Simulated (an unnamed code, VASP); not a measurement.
Cu6Mo: VASP beside the unnamed code

```
Cu Mo
1.0
     5.48611    0.00000    0.00000
     0.00000    5.48611    0.00000
     0.00000    0.00000    5.48611
Cu Mo
6 1
Direct
  0.19831 0.50000 0.50000
  0.50000 0.19831 0.50000
  0.80169 0.50000 0.50000
  0.50000 0.80169 0.50000
  0.50000 0.50000 0.19831
  0.50000 0.50000 0.80169
  0.00000 0.00000 0.00000
```

Change from the starting cell: species swapped into the SiB6 type (Pm-3m, No. 221).

Alike in both runs: functional PBE; k mesh 4 × 4 × 4; occupations gaussian, width 0.1 eV; no spin polarisation.

The unnamed code relaxed the structure, and its values are those at the end. VASP's run is a single point on that final structure, the one shown.

|  | VASP | unnamed code |
| --- | --- | --- |
| version | VASP 6.6.1 | unnamed code |
| potentials or method | VASP PAW PBE potentials, release 64 (Cu, Mo_sv) | scalar-relativistic, plane waves, PAW |
| plane-wave cutoff (eV) | 520 | 420 |
| valence electrons in the cell | 80 | 128 |

The unnamed code gave:

* gap on the k mesh at the Fermi level (eV): none
* pressure (GPa): -0.2
* rms of the force components (eV/Å): 0.003

Task: Which values does VASP return?

Result: gap on the k mesh at the Fermi level (eV): none; pressure (GPa): -0.1; rms of the force components (eV/Å): 0.007.

A gap of «none» marks a metal or a gap that the smearing closes. With one functional, cell and mesh, what is left measures potentials, basis and numerics. VASP's potentials hold 80 valence electrons a cell and the unnamed code's 128, so a difference there can come from the potentials and not from the codes.

Run times:

- unnamed code: 66 s of wall time on 1 thread of an Arm Neoverse V2, started by `dft run input.yaml --threads 1 --pin off --max-ram 2560MiB --backend cpu --events-out ev --progress --plain --runs-dir out`.

Each time is that of a single run on a shared host, so it is rough. The unnamed code's time covers its whole relaxation, of 10 steps. The unnamed code was a development build.
